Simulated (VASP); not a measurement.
Set up this calculation in VASP 6.6.1, as the native input.

```
Task                   : single point
Functional             : LDA
Potentials or basis    : VASP PAW LDA potentials, release 64 (K_sv, Sr_sv)
Cutoff                 : 500 eV
k mesh                 : 5 × 5 × 5
Occupations            : fermi-dirac, width 0.1 eV
Spin                   : no spin polarisation
Dipole correction      : no
Further INCAR settings : ALGO = Normal; EDIFF = 1e-06; NBANDS = 28
```

The structure of KSr3 lies in POSCAR:

```
KSr3
1.0
    0.0000000000      4.8953310000      4.8953310000
    4.8953310000      0.0000000000      4.8953310000
    4.8953310000      4.8953310000      0.0000000000
K Sr
1 3
Direct
    0.0000000000      0.0000000000      0.0000000000
    0.2500000000      0.2500000000      0.2500000000
    0.7500000000      0.7500000000      0.7500000000
    0.5000000000      0.5000000000      0.5000000000
```

The input as run:

INCAR

```
SYSTEM = KSr3
  PREC = Accurate
  ENCUT = 500
  EDIFF = 1E-6
  ISMEAR = -1
  SIGMA = 0.1
  LREAL = .FALSE.
  LASPH = .TRUE.
  NELM = 120
  ALGO = Normal
  ISIF = 2
  LWAVE = .FALSE.
  LCHARG = .FALSE.
  GGA = CA
  NBANDS = 28
  GGA_COMPAT = .FALSE.
```

KPOINTS

```
regular mesh
0
G
  5 5 5
  0 0 0
```

Potentials or basis: VASP PAW LDA potentials, release 64 (K_sv, Sr_sv).

Run with:

```sh
$ cat potpaw_LDA.64/K_sv/POTCAR potpaw_LDA.64/Sr_sv/POTCAR > POTCAR
$ mpirun -np 1 vasp_std > vasp.out
```

Results of the run:

The pressure is -1.1 GPa and the band gap on the k mesh is zero (an odd number of electrons rules out a gap without spin polarisation).

It took 73 s on 1 thread of Intel Xeon 8259CL, with other jobs on the host, peak memory 0.29 GiB.
